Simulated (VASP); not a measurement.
Write the native input for VASP 6.6.1 that does the following.

* Task: single point
* Functional: PBE
* Potentials or basis: VASP PAW PBE potentials, release 64 (Si, O, S)
* Cutoff: 520 eV
* k mesh: 12 × 12 × 1
* Occupations: fermi-dirac, width 0.02 eV
* Spin: no spin polarisation
* Dipole correction: yes
* Further INCAR settings: ALGO = Normal; EDIFF = 1e-06; NBANDS = 15

The structure of SiSO lies in POSCAR:

```
SiSO
1.0
    2.9344766426      0.0000000000      0.0000000000
   -1.4672383213      2.5413313193      0.0000000000
    0.0000000000      0.0000000000     28.7492293624
Si O S
1 1 1
Direct
    0.3333333333      0.6666666667      0.3184609472
    0.6666666667      0.3333333333      0.3537518341
    0.6666666667      0.3333333333      0.2669428274
```

The input as run:

INCAR

```
SYSTEM = SiSO
PREC     = Accurate       ! precision mode
ENCUT    = 520            ! plane-wave cutoff, eV
EDIFF    = 1E-6           ! SCF threshold, eV
ISMEAR   = -1             ! smearing method
SIGMA    = 0.02           ! smearing width, eV
LREAL    = .FALSE.        ! projectors in reciprocal space
LASPH    = .TRUE.         ! aspherical terms in the spheres
NELM     = 100            ! most SCF steps
ALGO     = Normal         ! electronic algorithm
ISIF     = 2              ! what is computed and relaxed
LWAVE    = .FALSE.        ! write WAVECAR
LCHARG   = .FALSE.        ! write CHGCAR
LDIPOL   = .TRUE.       
IDIPOL   = 3            
DIPOL    = 0.5 0.5 0.313
GGA      = PE             ! functional
NBANDS   = 15             ! bands
```

KPOINTS

```
regular mesh
0
G
  12 12 1
  0 0 0
```

Potentials or basis: VASP PAW PBE potentials, release 64 (Si, O, S).

The run is started by

```console
$ cat potpaw_PBE.64/Si/POTCAR potpaw_PBE.64/O/POTCAR potpaw_PBE.64/S/POTCAR > POTCAR
$ mpirun -np 1 vasp_std > vasp.out
```

Results of the run:

The largest force is 0.513 eV/Å and the band gap on the k mesh is zero (filled and empty bands touch).

It took 79 s on 1 thread of Intel(R) Xeon(R) Platinum 8488C (Sapphire Rapids), on a shared host, peak memory 0.38 GiB.
